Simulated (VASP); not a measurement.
Here is a VASP 6.6.1 calculation.

File INCAR:

```
ALGO     = Normal         # electronic algorithm
DIPOL    = 0.5 0.5 0.382
EDIFF    = 1E-6           # SCF threshold, eV
ENCUT    = 400            # plane-wave cutoff, eV
GGA      = PE             # functional
GGA_COMPAT= F            
IDIPOL   = 3            
ISIF     = 2              # what is computed and relaxed
ISMEAR   = 0              # smearing method
IVDW     = 12             # dispersion correction
LASPH    = T              # aspherical terms in the spheres
LCHARG   = F              # write CHGCAR
LDIPOL   = T            
LREAL    = F              # projectors in reciprocal space
LWAVE    = F              # write WAVECAR
NBANDS   = 25             # bands
NELM     = 120            # most SCF steps
NELMDL   = -8           
PREC     = Accurate       # precision mode
SIGMA    = 0.1            # smearing width, eV
```

Contents of KPOINTS:

```
k-points
0
Gamma
  12 12 1
```

The input POSCAR:

```
SiSeS
1.0
    3.3009977352      0.0000000000      0.0000000000
   -1.6504988676      2.8587478966      0.0000000000
    0.0000000000      0.0000000000     23.6224289082
Si S Se
2 2 2
Direct
    0.0000000000      0.0000000000      0.2598145224
    0.6666666667      1.3333333333      0.5108985441
    0.3333333333      0.6666666667      0.3200862402
    0.3333333333      0.6666666667      0.5711702620
    0.3333333333      0.6666666667      0.1904969221
    0.3333333333      0.6666666667      0.4415809439
```

Potentials or basis: VASP PAW PBE potentials, release 64 (Si, S, Se).

Launch:

```bash
$ cat potpaw_PBE.64/Si/POTCAR potpaw_PBE.64/S/POTCAR potpaw_PBE.64/Se/POTCAR > POTCAR
$ mpirun -np 1 vasp_std > vasp.out
```

Question: Estimate the largest force.

Answer: 0.705 eV/Å.

Question: What does it give for the dispersion energy per atom?

Answer: -0.318 eV.

Question: What does it give for the band gap on the k mesh?

Answer: Zero (bands 16 and 17 overlap by 0.77 eV).

Forces in eV/Å, atoms in the order of the input:
```
Si   0.000  0.000 -0.192
Si   0.000  0.000  0.243
S    0.000  0.000 -0.705
S    0.000  0.000  0.107
Se   0.000  0.000 -0.052
Se   0.000  0.000  0.599
```

Timing: the PBE+D3(BJ) single point behind this (6 atoms in its input) took 2.8 min (wall time) on one MPI rank of Intel Xeon 8481C. The host was shared with other jobs.
